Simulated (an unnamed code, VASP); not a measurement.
Rh: VASP beside the unnamed code

The input INCAR:

```
ALGO = Fast ; EDIFF = 1E-7
ENCUT = 520 ; ISIF = 2
ISMEAR = 0 ; LASPH = T
LCHARG = F ; LREAL = F
LWAVE = F ; NBANDS = 38
NELM = 80 ; PREC = Accurate
SIGMA = 0.15
```

KPOINTS

```
k-points
0
Gamma
  18 18 6
```

POSCAR

```
Rh
1.0
    2.9495561967      0.0000000000      0.0000000000
   -1.4747780983      2.0481149825      0.0000000000
    0.0000000000      0.0000000000      8.6668814394
Rh
4
Direct
    0.0000000000      0.0000000000      0.0000000000
    0.3333333333      0.6666666667      0.2500000000
    0.0000000000      0.0000000000      0.5000000000
    0.6666666667      0.3333333333      0.7500000000
```

Input for the unnamed code:

```yaml
crystal:
  lattice:
    - [2.9495561967, 0.0, 0.0]
    - [-1.4747780983, 2.0481149825, 0.0]
    - [0.0, 0.0, 8.6668814394]
  atoms:
    - { symbol: Rh, position: [0.0, 0.0, 0.0] }
    - { symbol: Rh, position: [0.3333333333, 0.6666666667, 0.25] }
    - { symbol: Rh, position: [0.0, 0.0, 0.5] }
    - { symbol: Rh, position: [0.6666666667, 0.3333333333, 0.75] }
basis:
  ecutwfc: 420
kpoints:
  mp_grid: { grid: [18, 18, 6] }
hamiltonian:
  xc: lda
  pseudopotentials: { kind: paw, paw: { folder: soft_1 } }
scf:
  occupations: { method: gaussian, width: 0.15 }
output:
  forces: true
  stress: true
  eigenvalues: true
```

Change from the starting cell: strain +e along x and -e along y +0.1100, strain +e along z and -e/2 along x and y +0.0000.

Alike in both runs: task single point; functional LDA; k mesh 18 × 18 × 6; occupations gaussian, width 0.15 eV; no spin polarisation.

|  | VASP | unnamed code |
| --- | --- | --- |
| version | VASP 6.6.1 | unnamed code |
| potentials or method | VASP PAW LDA potentials, release 64 (Rh_pv), cutoff 520 eV | scalar-relativistic, plane waves, PAW |
| valence electrons in the cell | 60 | 68 |

The unnamed code gave:

| Quantity | Value |
| --- | --- |
| gap on the k mesh at the Fermi level (eV) | none |
| pressure (GPa) | 13.1 |
| traceless stress, the component that is largest in VASP (GPa) | 30.48 |
| rms of the force components (eV/Å) | 0.292 |

Problem. What did VASP give for the same quantities?

Solution. gap on the k mesh at the Fermi level (eV): none; pressure (GPa): 14.1; traceless stress, the component that is largest in VASP (GPa): 30.55; rms of the force components (eV/Å): 0.296.

LDA's correlation is that of Perdew and Zunger in VASP and of Perdew and Wang (1992) in the unnamed code. Atom by atom the forces differ by 0.003 eV/Å (rms over components). A gap of «none» marks a metal or a gap that the smearing closes. VASP's potentials hold 60 valence electrons a cell and the unnamed code's 68, so a difference there can come from the potentials and not from the codes.

Run times:

- unnamed code: 36 s of wall time on 2 threads of an Arm Neoverse N1, started by `dft run input.yaml --threads 2 --pin off --max-ram 4096MiB --backend cpu --events-out ev --progress --plain --runs-dir out`.

Each time is that of a single run on a host shared with other jobs, which can slow it. A time includes anything else that the run computed. The unnamed code was a development build. These times show the scale of the cost.
